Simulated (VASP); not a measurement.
Write the native input for VASP 6.6.1 that does the following.

- Task: single point
- Functional: LDA
- Potentials or basis: VASP PAW LDA potentials, release 64 (B_h, N_h)
- Cutoff: 1330 eV
- k mesh: 10 × 10 × 10
- Occupations: gaussian, width 0.02 eV
- Spin: no spin polarisation
- Dipole correction: no
- Further INCAR settings: ALGO = Normal; EDIFF = 1e-06; NBANDS = 11

The structure of BN lies in POSCAR:

```
BN
1.0
    0.0000000000      1.7899044698      1.7899044698
    1.7899044698      0.0000000000      1.7899044698
    1.7899044698      1.7899044698      0.0000000000
B N
1 1
Direct
    0.0000000000      0.0000000000      0.0000000000
    0.2500000000      0.2500000000      0.2500000000
```

One way to write it, as run:

INCAR

```
SYSTEM = BN
PREC     = Accurate       ! precision mode
ENCUT    = 1330           ! plane-wave cutoff, eV
EDIFF    = 1E-6           ! SCF threshold, eV
ISMEAR   = 0              ! smearing method
SIGMA    = 0.02           ! smearing width, eV
LREAL    = .False.        ! projectors in reciprocal space
LASPH    = .True.         ! aspherical terms in the spheres
NELM     = 120            ! most SCF steps
ALGO     = Normal         ! electronic algorithm
ISIF     = 2              ! what is computed and relaxed
LWAVE    = .False.        ! write WAVECAR
LCHARG   = .True.         ! write CHGCAR
GGA      = CA             ! functional
LELF     = .True.         ! ELF
LVHAR    = .True.       
NBANDS   = 11             ! bands
GGA_COMPAT= .False.
```

KPOINTS

```
regular mesh
0
Gamma
  10 10 10
  0 0 0
```

Potentials or basis: VASP PAW LDA potentials, release 64 (B_h, N_h).

Launch:

```console
$ cat potpaw_LDA.64/B_h/POTCAR potpaw_LDA.64/N_h/POTCAR > POTCAR
$ mpirun -np 1 vasp_std > vasp.out
```

It gave:

The pressure is 1.0 GPa and the band gap on the k mesh is 4.38 eV (least direct gap 8.83 eV).

It took 19 s on 1 thread of AMD EPYC 7R13 Processor (Zen 3), with other jobs on the host, peak memory 0.12 GiB.
